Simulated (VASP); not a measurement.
A run of VASP 6.6.1 is set up as follows.

INCAR

```
  ALGO = Fast
  EDIFF = 1E-6
  ENCUT = 520
  GGA = PS
  ISIF = 2
  ISMEAR = 0
  LASPH = T
  LCHARG = F
  LREAL = F
  LWAVE = F
  NBANDS = 34
  NELM = 80
  PREC = Accurate
  SIGMA = 0.15
```

The input KPOINTS:

```
k-points
0
Gamma
  10 10 10
```

POSCAR

```
Ga
1.0
    2.2350478178     -3.7986615528     -0.2235047818
    2.2350478178      3.7986615528     -0.2235047818
   -0.4489776120      0.0000000000      4.7142649261
Ga
4
Direct
    0.1559156097      0.8440843903      0.0832479706
    0.6559156097      0.3440843903      0.4167520294
    0.8440843903      0.1559156097      0.9167520294
    0.3440843903      0.6559156097      0.5832479706
```

Potentials or basis: VASP PAW PBE potentials, release 64 (Ga_d).

Run with:

```bash
$ cat potpaw_PBE.64/Ga_d/POTCAR > POTCAR
$ mpirun -np 1 vasp_std > vasp.out
```

**Question.** Estimate the largest force.

**Answer.** 0.476 eV/Å.

**Question.** Predict the pressure.

**Answer.** 0.2 GPa.

**Question.** What does it give for the band gap on the k mesh?

**Answer.** Zero (bands 26 and 27 overlap by 1.59 eV).

Forces on the atoms (eV/Å):
```
Ga  -0.363 -0.178 -0.250
Ga   0.363 -0.178  0.250
Ga   0.363  0.178  0.250
Ga  -0.363  0.178 -0.250
```

Caveat: the cell differs from its parent crystal (engineering shear strain xz -0.2000, normal strain along z +0.0500); the PAW data sets were made with another functional, which shifts forces and pressure a little.

Cost: the PBEsol single point behind this (4 atoms in its input) needed 12 min (wall time) on one MPI rank of virtual AMD Turin. The host was shared with other jobs, which can slow a run.
